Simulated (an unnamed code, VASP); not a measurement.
**RbCl in VASP and in the unnamed code**

File INCAR:

```
ALGO = Normal
EDIFF = 1E-6
ENCUT = 500
GGA = PS
GGA_COMPAT = False
ISIF = 2
ISMEAR = 0
LASPH = True
LCHARG = False
LREAL = False
LWAVE = False
NBANDS = 15
NELM = 120
PREC = Accurate
SIGMA = 0.02
```

File KPOINTS:

```
k-points
0
Gamma
  6 6 6
```

The input POSCAR:

```
RbCl
1.0
    0.0000000000      3.2740000000      3.2740000000
    3.2740000000      0.0000000000      3.2740000000
    3.2740000000      3.2740000000      0.0000000000
Rb Cl
1 1
Direct
    0.0000000000      0.0000000000      0.0000000000
    0.5343616371      0.5343616371      0.4656383629
```

Input for the unnamed code:

```yaml
crystal:
  lattice:
    - [0.0, 3.274, 3.274]
    - [3.274, 0.0, 3.274]
    - [3.274, 3.274, 0.0]
  atoms:
    - { symbol: Rb, position: [0.0, 0.0, 0.0] }
    - { symbol: Cl, position: [0.5343616371, 0.5343616371, 0.4656383629] }
basis:
  ecutwfc: 420
kpoints:
  mp_grid: { grid: [6, 6, 6] }
hamiltonian:
  xc: pbesol
scf:
  occupations: { method: gaussian, width: 0.02 }
output:
  forces: true
  stress: true
  eigenvalues: true
  populations: true
```

Change from the starting cell: one atom moved.

Alike in both runs: task single point; functional PBEsol; k mesh 6 × 6 × 6; occupations gaussian, width 0.02 eV; no spin polarisation.

|  | VASP | unnamed code |
| --- | --- | --- |
| version | VASP 6.6.1 | unnamed code |
| potentials or method | VASP PAW PBE potentials, release 64 (Rb_sv, Cl), cutoff 500 eV | scalar-relativistic, plane waves, PAW |
| valence electrons in the cell | 16 | 16 |

```csv
,VASP,unnamed code,unnamed code less VASP
gap on the k mesh at the Fermi level (eV),4.90,4.90,+0.004
least direct gap on the mesh (eV),4.90,4.90,+0.004
pressure (GPa),0.3,0.3,-0.02
"traceless stress, the component that is largest in VASP (GPa)",0.78,0.77,-0.012
rms of the force components (eV/Å),0.181,0.178,-0.0032
```

VASP's potentials were made for PBE, not for PBEsol. Atom by atom the forces differ by 0.003 eV/Å (rms over components). With one functional, cell and mesh, what is left measures potentials, basis and numerics.

Cost of the runs:

|  | VASP | unnamed code |
| --- | --- | --- |
| wall time | not given | 5.7 s |
| run on | 1 core | 1 thread |
| processor | Intel Xeon 8259CL | not recorded |
| launch command | `mpirun -np 1 vasp_std > vasp.out` | `dft run input.yaml --threads 1 --pin off --max-ram 1331MiB --backend cpu --events-out ev --progress --plain --runs-dir out` |

Each run was timed once on a shared host, so it is rough. A run may also have computed things that aren't shown. The unnamed code was a development build. These times show the scale of the cost.
